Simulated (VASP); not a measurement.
# CdS in VASP: settings compared

CdS is run at these levels: PBE, PBEsol, r2SCAN; tasks: single point.

All numbers are computed with VASP 6.6.1; they aren't measurements. Logs are shortened: lines on timing, memory, paths and dates and some standing lists are left out, and cuts for length are marked.

**1. The cell of the first run**

The cell holds a slab with vacuum, 2 atoms: a = 4.249 Å, b = 4.249 Å, c = 24.600 Å, α = 90.00°, β = 90.00°, γ = 120.00°.

**2. Single point, PBE**

The input, INCAR:

```
  PREC = Accurate
  ENCUT = 400
  EDIFF = 1E-6
  ISMEAR = -1
  SIGMA = 0.02
  LREAL = F
  LASPH = T
  NELM = 120
  ALGO = Normal
  ISIF = 2
  LWAVE = F
  LCHARG = F
  LDIPOL = T
  IDIPOL = 3
  DIPOL = 0.5 0.5 0.333
  GGA = PE
  NBANDS = 16
  GGA_COMPAT = F
  NELMDL = -8
```

The input, KPOINTS:

```
Automatic mesh
0
Gamma
  12 12 1
```

The input, POSCAR:

```
CdS
1.0
    4.2492731157      0.0000000000      0.0000000000
   -2.1246365579      3.6799784659      0.0000000000
    0.0000000000      0.0000000000     24.6000000000
Cd S
1 1
Direct
    0.3333333333      0.6666666667      0.3332716640
    0.6666666667      0.3333333333      0.3333950027
```

Potentials or basis: VASP PAW PBE potentials, release 64 (Cd, S).

On the command line:

```bash
$ cat potpaw_PBE.64/Cd/POTCAR potpaw_PBE.64/S/POTCAR > POTCAR
$ mpirun -np 1 vasp_std > vasp.out
```

OUTCAR:

```text
PREC = Accurate
   ENCUT = 400
   EDIFF = 1E-6
   ISMEAR = -1
   LREAL = F
   LASPH = T
   NELM = 120
   ISIF = 2
   GGA = PE
   NELMDL = -8

 ion  position               nearest neighbor table
   1  0.333  0.667  0.333-   2 2.45   2 2.45   2 2.45
   2  0.667  0.333  0.333-   1 2.45   1 2.45   1 2.45

  LATTYP: Found a hexagonal cell.
 ALAT       =     4.2492731157
 C/A-ratio  =     5.7892254346

  Lattice vectors:

 A1 = (   4.2492731157,   0.0000000000,   0.0000000000)
 A2 = (  -2.1246365579,   3.6799784659,   0.0000000000)
 A3 = (   0.0000000000,   0.0000000000,  24.6000000000)

Analysis of symmetry for initial positions (statically):
=====================================================================
 Subroutine PRICEL returns:
 Original cell was already a primitive cell.

 Routine SETGRP: Setting up the symmetry group for a
 hexagonal supercell.

 Subroutine GETGRP returns: Found  6 space group operations
 (whereof  6 operations were pure point group operations)
 out of a pool of 24 trial point group operations.

The static configuration has the point symmetry C_3v.

Analysis of symmetry for dynamics (positions and initial velocities):
=====================================================================
 Subroutine PRICEL returns:
 Original cell was already a primitive cell.

 Routine SETGRP: Setting up the symmetry group for a
 hexagonal supercell.

 Subroutine GETGRP returns: Found  6 space group operations
 (whereof  6 operations were pure point group operations)
 out of a pool of 24 trial point group operations.

The dynamic configuration has the point symmetry C_3v.

 Subroutine INISYM returns: Found  6 space group operations
 (whereof  6 operations are pure point group operations),
 and found     1 'primitive' translations

----------------------------------------------------------------------------------------

                                     Primitive cell

  volume of cell :     384.6759

  direct lattice vectors                    reciprocal lattice vectors
     4.249273116  0.000000000  0.000000000     0.235334367  0.135870360  0.000000000
    -2.124636558  3.679978466  0.000000000     0.000000000  0.271740721  0.000000000
     0.000000000  0.000000000 24.600000000     0.000000000  0.000000000  0.040650407

  length of vectors
     4.249273116  4.249273116 24.600000000     0.271740721  0.271740721  0.040650407

  position of ions in fractional coordinates (direct lattice)
     0.333333333  0.666666667  0.333271664
     0.666666667  0.333333333  0.333395003

  ion indices of the primitive-cell ions
   primitive index   ion index
                 1           1
                 2           2

----------------------------------------------------------------------------------------

 KPOINTS: Automatic mesh

Automatic generation of k-mesh.
 Grid dimensions read from file:
 generate k-points for:   12   12    1

 Generating k-lattice:

  Cartesian coordinates                     Fractional coordinates (reciprocal lattice)
     0.019611197  0.011322530  0.000000000     0.083333333  0.000000000  0.000000000
     0.000000000  0.022645060  0.000000000     0.000000000  0.083333333  0.000000000
     0.000000000  0.000000000  0.040650407     0.000000000  0.000000000  1.000000000

  Length of vectors
     0.022645060  0.022645060  0.040650407

  Shift w.r.t. Gamma in fractional coordinates (k-lattice)
     0.000000000  0.000000000  0.000000000

 Subroutine IBZKPT returns following result:
 ===========================================

 Found     19 irreducible k-points:

 Following reciprocal coordinates:
            Coordinates               Weight
  0.000000  0.000000  0.000000      1.000000
  0.083333 -0.000000  0.000000      6.000000
  0.166667  0.000000  0.000000      6.000000
  0.250000 -0.000000  0.000000      6.000000
  0.333333 -0.000000  0.000000      6.000000
  0.416667 -0.000000  0.000000      6.000000
[... 11 lines left out ...]
  0.333333  0.250000  0.000000     12.000000
  0.333333  0.333333  0.000000      2.000000
   k-points           NKPTS =     19   k-points in BZ     NKDIM =     19   number of bands    NBANDS=     16
   number of dos      NEDOS =    301   number of ions     NIONS =      2
   total plane-waves  NPLWV = 125440
   dimension x,y,z NGX =    28 NGY =   28 NGZ =  160
   dimension x,y,z NGXF=    56 NGYF=   56 NGZF=  320
   ions per type =               1   1
   NGX,Y,Z   is equivalent  to a cutoff of  10.95, 10.95, 10.81 a.u.
   NGXF,Y,Z  is equivalent  to a cutoff of  21.91, 21.91, 21.63 a.u.
 SYSTEM =  unknown system
   PREC   = accura    normal or accurate (medium, high low for compatibility)
   ISTART =      0    job   : 0-new  1-cont  2-samecut
   ICHARG =      2    charge: 1-file 2-atom 10-const
   ISPIN  =      1    spin polarized calculation?
   LNONCOLLINEAR =      F non collinear calculations
   LSORBIT =      F    spin-orbit coupling
   LASPH  =      T    aspherical Exc in radial PAW
   ENCUT  =  400.0 eV  29.40 Ry    5.42 a.u.   6.93  6.93 40.12*2*pi/ulx,y,z
   NELM   =    120;   NELMIN=  2; NELMDL= -8     # of ELM steps
   EDIFF  = 0.1E-05   stopping-criterion for ELM
   LREAL  =      F    real-space projection
   EDIFFG = 0.1E-04   stopping-criterion for IOM
   NSW    =      0    number of steps for IOM
   IBRION =     -1    ionic relax: 0-MD 1-quasi-New 2-CG
   NFREE  =      0    steps in history (QN), initial steepest desc. (CG)
   ISIF   =      2    stress and relaxation
   ISYM   =      2    0-nonsym 1-usesym 2-fastsym
   POTIM  = 0.5000    time-step for ionic-motion
   TEBEG  =    0.0;   TEEND  =   0.0 temperature during run
   PSTRESS=    0.0 pullay stress
   NELECT =      18.0000    total number of electrons
   NUPDOWN=      -1.0000    fix difference up-down
   EMIN   =  10.00;   EMAX   =-10.00  energy-range for DOS
   EFERMI =   0.00;   METHOD = LEGACY
   ISMEAR =    -1;   SIGMA  =   0.02  broadening in eV -4-tet -1-fermi 0-gaus
   EFERMI_NEDOS =   21; number of points for ismear=-14 and -15
   IALGO  =     38    algorithm
   IMIX   =      4    mixing-type and parameters
     AMIX     =   0.40;   BMIX     =  1.00
     AMIX_MAG =   1.60;   BMIX_MAG =  1.00
  volume/ion in A,a.u.               =     192.34      1297.96
  Fermi-wavevector in a.u.,A,eV,Ry     =   0.589930  1.114806  4.735068  0.348018
  Thomas-Fermi vector in A             =   1.637775
   LORBIT       =      0    0 simple, 1 ext, 2 COOP (PROOUT), +10 PAW based schemes
   GGA     = PE    functional components
   LHFCALC =     F    Hartree Fock is set to
   AEXX    =    0.0000 exact exchange contribution
   IVDW    =     0    specifies the selected vdW correction
   LEPSILON=     F    determine dielectric tensor
   LRPA    =     F    only Hartree local field effects (RPA)
 non-spin polarized calculation
  energy-cutoff  :      400.00
  volume of cell :      384.68
 maximum number of plane-waves:      7014
 NGX is ok and might be reduce to    28
   NGX = 13   NGY = 13   NGZ = 81

 dipolmoment           0.000000      0.000000     -0.000001 electrons x Angstroem

 number of electron      17.9999997 magnetization

 dipolmoment           0.000000      0.000000      0.000773 electrons x Angstroem

 Free energy of the ion-electron system (eV)
  ---------------------------------------------------
  ext. energy  EPLUGINS =         0.00000000
  ---------------------------------------------------
  free energy    TOTEN  =        -5.64539725 eV

  energy without entropy =       -5.64539725  energy(sigma->0) =       -5.64539725

 E-fermi :  -4.5036     XC(G=0):  -1.6512

 val. band max:       -4.9038705696   @ k =   0.0000   0.0000   0.0000
 cond. band min:      -3.2684977638   @ k =   0.0000   0.0000   0.0000
 fundamental gap:      1.6353728058
 Fermi energy:        -4.5035759670

 k-point     1 :       0.0000    0.0000    0.0000
  band No.  band energies     occupation
      1     -16.5580      2.00000
      2     -12.5678      2.00000
      3     -12.5678      2.00000
      4     -12.0457      2.00000
      5     -12.0457      2.00000
      6     -11.8282      2.00000
[... 8 lines left out ...]
     15       2.0077      0.00000
     16       2.0564      0.00000

 k-point     2 :       0.0833   -0.0000    0.0000
  band No.  band energies     occupation
      1     -16.5355      2.00000
      2     -12.5585      2.00000
      3     -12.5493      2.00000
      4     -12.0537      2.00000
      5     -12.0469      2.00000
      6     -11.8209      2.00000
[... 8 lines left out ...]
     15       1.9062      0.00000
     16       2.0978      0.00000

 k-point     3 :       0.1667    0.0000    0.0000
  band No.  band energies     occupation
      1     -16.4737      2.00000
      2     -12.5267      2.00000
      3     -12.4977      2.00000
      4     -12.0749      2.00000
      5     -12.0499      2.00000
      6     -11.8000      2.00000
[... 8 lines left out ...]
     15       1.7309      0.00000
     16       2.3388      0.00000

 k-point     4 :       0.2500   -0.0000    0.0000
  band No.  band energies     occupation
      1     -16.3887      2.00000
      2     -12.4664      2.00000
      3     -12.4241      2.00000
      4     -12.1031      2.00000
      5     -12.0540      2.00000
      6     -11.7668      2.00000
[... 8 lines left out ...]
     15       1.9457      0.00000
     16       2.5478      0.00000
[... 229 lines left out ...]
 k-point    17 :       0.2500    0.2500    0.0000
  band No.  band energies     occupation
      1     -16.2185      2.00000
      2     -12.3636      2.00000
      3     -12.2359      2.00000
      4     -12.1436      2.00000
      5     -12.0759      2.00000
      6     -11.5891      2.00000
[... 8 lines left out ...]
     15       3.0978      0.00000
     16       3.2466      0.00000

 k-point    18 :       0.3333    0.2500    0.0000
  band No.  band energies     occupation
      1     -16.1875      2.00000
      2     -12.3242      2.00000
      3     -12.2314      2.00000
      4     -12.1488      2.00000
      5     -12.0820      2.00000
      6     -11.5150      2.00000
[... 8 lines left out ...]
     15       3.7434      0.00000
     16       3.7588      0.00000

 k-point    19 :       0.3333    0.3333    0.0000
  band No.  band energies     occupation
      1     -16.1762      2.00000
      2     -12.3092      2.00000
      3     -12.2386      2.00000
      4     -12.1482      2.00000
      5     -12.0865      2.00000
      6     -11.4750      2.00000
[... 8 lines left out ...]
     15       4.1680      0.00000
     16       4.2006      0.00000

------------------------ aborting loop because EDIFF is reached ----------------------------------------

 vacuum level on the upper side and lower side of the slab       (xc-potential included)        -0.003        -0.011

  FORCE on cell =-STRESS in cart. coord.  units (eV):
  Direction    XX          YY          ZZ          XY          YZ          ZX
  --------------------------------------------------------------------------------------
  -------------------------------------------------------------------------------------
  Total        0.0405118      0.0405118     -0.1341663     -0.0000000      0.0000000     -0.0000000
  in kB        0.1687320      0.1687320     -0.5588035     -0.0000000      0.0000000     -0.0000000
  external PRESSURE =      -0.0737798 kB  Pullay stress =       0.0000000 kB

 VOLUME and BASIS-vectors are now :
 -----------------------------------------------------------------------------
  energy-cutoff  :      400.00
  volume of cell :      384.68
      direct lattice vectors                 reciprocal lattice vectors
     4.249273116  0.000000000  0.000000000     0.235334367  0.135870360  0.000000000
    -2.124636558  3.679978466  0.000000000     0.000000000  0.271740721  0.000000000
     0.000000000  0.000000000 24.600000000     0.000000000  0.000000000  0.040650407

 POSITION                                       TOTAL-FORCE (eV/Angst)
 -----------------------------------------------------------------------------------
     -0.00000      2.45332      8.19848        -0.000000      0.000000      0.000289
      2.12464      1.22666      8.20152         0.000000     -0.000000     -0.000289
 -----------------------------------------------------------------------------------
    total drift:                                0.000000     -0.000000     -0.000416

  FREE ENERGIE OF THE ION-ELECTRON SYSTEM (eV)
  ---------------------------------------------------
  free  energy   TOTEN  =        -5.6453972460 eV

  energy  without entropy=       -5.6453972460  energy(sigma->0) =       -5.64539725

 vacuum level on the upper side and lower side of the slab         0.867         0.858
```

Wall time 78 s (1 thread of Intel Xeon 8481C, shared host); peak memory 0.38 GiB.

Results:

| Property | Result |
| --- | --- |
| Free energy | -5.6454 eV |
| Band gap on the k mesh | 1.64 eV |

(Part 1 of 2 ends here.)
